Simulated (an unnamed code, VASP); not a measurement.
Two plane-wave programs on Hg

Contents of INCAR:

```
  PREC = Accurate
  ENCUT = 520
  EDIFF = 1E-6
  ISMEAR = -1
  SIGMA = 0.1
  LREAL = F
  LASPH = T
  NELM = 60
  ALGO = Normal
  ISIF = 2
  LWAVE = F
  LCHARG = F
  GGA = B5
  ALDAX = 1.0
  AGGAX = 1.0
  AGGAC = 1.0
  ALDAC = 0.0
  NBANDS = 12
```

File KPOINTS:

```
regular mesh
0
Gamma
  11 11 11
```

The input POSCAR:

```
Hg
1.0
    4.7576820151      0.0000000000      0.0000000000
    0.0000000000      4.7576820151      0.0000000000
    0.0000000000      0.0000000000      4.7576820151
Hg
1
Direct
    0.0000000000      0.0000000000      0.0000000000
```

Input for the unnamed code:

```yaml
crystal:
  lattice:
    - [4.7576820151, 0.0, 0.0]
    - [0.0, 4.7576820151, 0.0]
    - [0.0, 0.0, 4.7576820151]
  atoms:
    - { symbol: Hg, position: [0.0, 0.0, 0.0] }
hamiltonian:
  xc: blyp
  pseudopotentials:
    kind: paw
    paw:
      Hg: "pseudopotentials/Hg.paw"
basis:
  ecutwfc: 420
  fft_grid_basis: typed
kpoints:
  mp_grid: { grid: [11, 11, 11], shift: [0, 0, 0] }
magnetization:
  spin_polarized: false
scf:
  occupations: { method: fermi_dirac, width: 0.1 }
output:
  write_density: true
  write_potential: true
  elf: true
  volumetric_format: npy
```

Alike in both runs: task single point; functional BLYP; k mesh 11 × 11 × 11; occupations fermi-dirac, width 0.1 eV; no spin polarisation.

|  | VASP | unnamed code |
| --- | --- | --- |
| version | VASP 6.6.1 | unnamed code |
| potentials or method | VASP PAW PBE potentials, release 64 (Hg) | plane waves (420 eV) with PAW, scalar-relativistic |
| plane-wave cutoff (eV) | 520 | 420 |
| valence electrons in the cell | 12 | 20 |

VASP gave:

```
gap on the k mesh at the Fermi level (eV) : 3.76
```

Task: Which values does the unnamed code return?

Result: gap on the k mesh at the Fermi level (eV): 3.79.

VASP's potentials were made for PBE, not for BLYP. The functional is the same, so the differences come from potentials, cutoffs and numerics. VASP's potentials hold 12 valence electrons a cell and the unnamed code's 20, so a difference there can come from the potentials and not from the codes. The unnamed code's warnings: xc potential rough in thin density.

Spin-orbit coupling is off throughout.

Cost of the runs:

- unnamed code: 2.1 s of wall time on 2 threads of an Intel Xeon Platinum 8259CL (Skylake/Cascade Lake).

Each run was timed once on a host shared with other jobs, which can slow it. A run may also have computed things that aren't shown. The unnamed code was a development build. These times show the scale of the cost.
